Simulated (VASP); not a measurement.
# Pb (Fd-3m) in VASP: a series of runs, part 2 of 2

VASP 6.6.1.

### 3 Single point, PBEsol

This run uses another cell than the first one, of 41.30 Å³/atom, 1.217 times its volume.

Input file INCAR:

```
PREC     = Accurate       # precision mode
ENCUT    = 520            # plane-wave cutoff, eV
EDIFF    = 1E-6           # SCF threshold, eV
ISMEAR   = 0              # smearing method
SIGMA    = 0.1            # smearing width, eV
LREAL    = False          # projectors in reciprocal space
LASPH    = True           # aspherical terms in the spheres
NELM     = 60             # most SCF steps
ALGO     = Normal         # electronic algorithm
ISIF     = 2              # what is computed and relaxed
LWAVE    = False          # write WAVECAR
LCHARG   = True           # write CHGCAR
GGA      = PS             # functional
LELF     = True           # ELF
LVHAR    = True         
NBANDS   = 21             # bands
```

Input file KPOINTS:

```
Automatic mesh
0
Gamma
  10 10 10
```

Input file POSCAR:

```
Pb
1.0
    0.0000000000      3.4566534507      3.4566534507
    3.4566534507      0.0000000000      3.4566534507
    3.4566534507      3.4566534507      0.0000000000
Pb
2
Direct
    0.5000000000      0.5000000000      0.5000000000
    0.7500000000      0.7500000000      0.7500000000
```

Potentials or basis: VASP PAW PBE potentials, release 64 (Pb_d).

Run with:

```
cat potpaw_PBE.64/Pb_d/POTCAR > POTCAR
mpirun -np 1 vasp_std > vasp.out
```

Run time: 22 s. Hardware: 1 thread of Intel Xeon 6975P-C (Granite Rapids), shared host; peak memory 0.23 GiB.

The run converged. Its results:

* Free energy: -7.3493 eV
* Pressure: -0.2 GPa
* Band gap on the k mesh: zero (band 14 reaches 4.42 eV, above the bottom of band 15 at 3.30 eV)

Levels at points of the mesh, in eV from the Fermi level:
```csv
k point,band 11,band 12,band 13,band 14,band 15,band 16,band 17,band 18
"(0.00, 0.00, 0.00)",-11.09,-4.05,0.37,0.37,0.37,2.37,2.37,2.37
"(0.50, 0.00, 0.00)",-9.77,-7.12,-1.02,-0.76,-0.76,3.47,3.47,5.34
"(0.50, 0.50, 0.00)",-8.49,-8.49,-1.96,-1.96,0.80,0.80,7.06,7.06
```

Caveat: the PAW data sets were made with another functional, which shifts forces and pressure a little; spin-orbit coupling is left out, which moves the levels of the heavy elements.

### 4 Relaxation of cell and atoms, PBEsol

This run uses another cell than the first one, of 41.30 Å³/atom, 1.217 times its volume.

Input file INCAR:

```
SYSTEM = Pb
PREC     = Accurate       ! precision mode
ENCUT    = 600            ! plane-wave cutoff, eV
EDIFF    = 1E-6           ! SCF threshold, eV
ISMEAR   = 0              ! smearing method
SIGMA    = 0.1            ! smearing width, eV
LREAL    = .FALSE.        ! projectors in reciprocal space
LASPH    = .TRUE.         ! aspherical terms in the spheres
NELM     = 80             ! most SCF steps
ALGO     = Normal         ! electronic algorithm
ISIF     = 3              ! what is computed and relaxed
LWAVE    = .FALSE.        ! write WAVECAR
LCHARG   = .FALSE.        ! write CHGCAR
GGA      = PS             ! functional
IBRION   = 2              ! ionic algorithm
NSW      = 80             ! ionic steps
EDIFFG   = -0.01          ! ionic threshold
```

Input file KPOINTS:

```
regular mesh
0
G
  10 10 10
  0 0 0
```

POSCAR is that of step 3.

Potentials or basis: VASP PAW PBE potentials, release 64 (Pb_d).

Run with:

```
cat potpaw_PBE.64/Pb_d/POTCAR > POTCAR
mpirun -np 1 vasp_std > vasp.out
```

OUTCAR:

```text
SYSTEM = Pb
   PREC = Accurate
   ENCUT = 600
   EDIFF = 1E-6
   ISMEAR = 0
   LREAL = .FALSE.
   LASPH = .TRUE.
   NELM = 80
   ISIF = 3
   GGA = PS
   IBRION = 2
   NSW = 80
   EDIFFG = -0.01

 ion  position               nearest neighbor table
   1  0.500  0.500  0.500-   2 2.99   2 2.99   2 2.99   2 2.99
   2  0.750  0.750  0.750-   1 2.99   1 2.99   1 2.99   1 2.99

[... 742 lines left out ...]

 [... further k-points ...]

------------------------ aborting loop because EDIFF is reached ----------------------------------------

  FORCE on cell =-STRESS in cart. coord.  units (eV):
  Direction    XX          YY          ZZ          XY          YZ          ZX
  --------------------------------------------------------------------------------------
  -------------------------------------------------------------------------------------
  Total        0.0061407      0.0061407      0.0061407      0.0000000     -0.0000000      0.0000000
  in kB        0.1195482      0.1195482      0.1195482      0.0000000     -0.0000000      0.0000000
  external PRESSURE =       0.1195482 kB  Pullay stress =       0.0000000 kB

 VOLUME and BASIS-vectors are now :
 -----------------------------------------------------------------------------
  energy-cutoff  :      600.00
  volume of cell :       82.30
      direct lattice vectors                 reciprocal lattice vectors
    -0.000000000  3.452374132  3.452374132    -0.144827872  0.144827872  0.144827872
     3.452374132  0.000000000  3.452374132     0.144827872 -0.144827872  0.144827872
     3.452374132  3.452374132  0.000000000     0.144827872  0.144827872 -0.144827872

 POSITION                                       TOTAL-FORCE (eV/Angst)
 -----------------------------------------------------------------------------------
      3.45237      3.45237      3.45237         0.000000      0.000000      0.000000
      5.17856      5.17856      5.17856        -0.000000     -0.000000     -0.000000
 -----------------------------------------------------------------------------------
    total drift:                               -0.000000     -0.000000      0.000000

  FREE ENERGIE OF THE ION-ELECTRON SYSTEM (eV)
  ---------------------------------------------------
  free  energy   TOTEN  =        -7.3496213672 eV

  energy  without entropy=       -7.3480067175  energy(sigma->0) =       -7.34881404

 reached required accuracy - stopping structural energy minimisation
```

OSZICAR:

```text
N       E                     dE             d eps       ncg     rms          rms(c)
DAV:   1     0.293821470818E+03    0.29382E+03   -0.15357E+04  1692   0.188E+03
DAV:   2     0.143116443238E+02   -0.27951E+03   -0.27608E+03  1692   0.439E+02
DAV:   3    -0.676522339932E+01   -0.21077E+02   -0.20938E+02  2170   0.151E+02
[... 12 lines left out ...]
DAV:   2    -0.735023690075E+01    0.41768E-02   -0.94972E-03  2154   0.182E+00    0.128E-01
DAV:   3    -0.734961654504E+01    0.62036E-03   -0.28601E-03  2212   0.923E-01    0.113E-02
DAV:   4    -0.734961687627E+01   -0.33122E-06   -0.67269E-05  1780   0.917E-02    0.500E-03
DAV:   5    -0.734962135374E+01   -0.44775E-05   -0.16050E-05  2216   0.489E-02    0.536E-03
DAV:   6    -0.734962136717E+01   -0.13432E-07   -0.25398E-06   898   0.316E-02
   2 F= -.73496214E+01 E0= -.73488140E+01  d E =-.864530E-04
```

Wall time 40 s (1 thread of Intel Xeon 6975P-C (Granite Rapids), shared host); peak memory 0.27 GiB.

What came out:

| Quantity | Value |
| --- | --- |
| Free energy | -7.3496 eV |
| Relaxed volume | 41.15 Å³/atom |
| Relaxed cell | a = 4.882 Å, b = 4.882 Å, c = 4.882 Å, α = 60.00°, β = 60.00°, γ = 60.00° |
| Space group after relaxing (to 0.05 Å) | Fd-3m (No. 227) |
| Energy gained by relaxing | 0.0 meV/atom |
| Ionic steps | 2 |
| Pressure after relaxing | 0.0 GPa |
| Band gap on the k mesh | zero (band 14 reaches 4.46 eV, above the bottom of band 15 at 3.33 eV) |

Final structure:
```cif
data_structure
_symmetry_space_group_name_H-M 'P 1'
_symmetry_Int_Tables_number 1
_cell_length_a 4.8824
_cell_length_b 4.8824
_cell_length_c 4.8824
_cell_angle_alpha 60.000
_cell_angle_beta 60.000
_cell_angle_gamma 60.000
_cell_volume 82.30
loop_
_atom_site_label
_atom_site_type_symbol
_atom_site_fract_x
_atom_site_fract_y
_atom_site_fract_z
_atom_site_occupancy
Pb1 Pb 0.50000 0.50000 0.50000 1
Pb2 Pb 0.75000 0.75000 0.75000 1
```

Caveat: the PAW data sets were made with another functional, which shifts forces and pressure a little; spin-orbit coupling is left out, which moves the levels of the heavy elements.

### 5 The runs side by side

```csv
task,cell,k mesh,cutoff (eV),gap on the mesh (eV),pressure (GPa),relaxed volume (Å³/atom)
relaxation of cell and atoms,"relaxed from a = 4.579 Å, angles 60.0°, 2 atoms",6 × 6 × 6,600,none,0.0,41.20
single point,"a = 4.888 Å, angles 60.0°, 2 atoms",10 × 10 × 10,520,none,-0.2,-
relaxation of cell and atoms,"relaxed from a = 4.888 Å, angles 60.0°, 2 atoms",10 × 10 × 10,600,none,0.0,41.15
```

Alike in all rows: level PBEsol; potentials or basis VASP PAW PBE potentials, release 64 (Pb_d); no spin polarisation; smearing gaussian 0.1 eV.

Caveats: the PAW data sets were made with another functional, which shifts forces and pressure a little; spin-orbit coupling is left out, which moves the levels of the heavy elements; the volume moved by over 15 % at a fixed basis, so the end points are rough (some runs).

Total energies depend on the potentials used, so only differences within one code and one set of settings carry meaning.
